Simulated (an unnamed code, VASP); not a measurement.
**One calculation of C, two programs**

```
C
1.0
     1.21143    0.69942    3.30178
    -1.21143    0.69942    3.30178
     0.00000   -1.39884    3.30178
C
2
Cartesian
  0.0000 0.0000 1.6245
  0.0000 0.0000 8.2809
```

Change from the starting cell: volume scaled by 0.96.

Alike in both runs: task single point; functional PBEsol; k mesh 17 × 17 × 17; occupations fermi-dirac, width 0.03 eV; no spin polarisation.

|  | VASP | unnamed code |
| --- | --- | --- |
| version | VASP 6.6.1 | unnamed code |
| potentials or method | VASP PAW PBE potentials, release 64 (C), cutoff 520 eV | all-electron LAPW, scalar-relativistic |

```csv
,VASP,unnamed code,unnamed code less VASP
pressure (GPa),14.4,13.6,-0.78
"traceless stress, the component that is largest in VASP (GPa)",-13.17,-12.29,+0.879
rms of the force components (eV/Å),0.488,0.491,+0.0029
```

VASP's potentials were made for PBE, not for PBEsol. Atom by atom the forces differ by 0.003 eV/Å (rms over components). The unnamed code ran all-electron here, and VASP with PAW potentials.

Run times:

- unnamed code: 26 s of wall time on 1 thread of an Intel Xeon 6975P-C (Granite Rapids), started by `dft run input.yaml --threads 1 --pin off --max-ram 3072MiB --backend cpu --events-out ev --progress --plain --runs-dir out`.

Each time is that of a single run on a shared host, so it is rough. A time includes anything else that the run computed. The unnamed code was a development build.
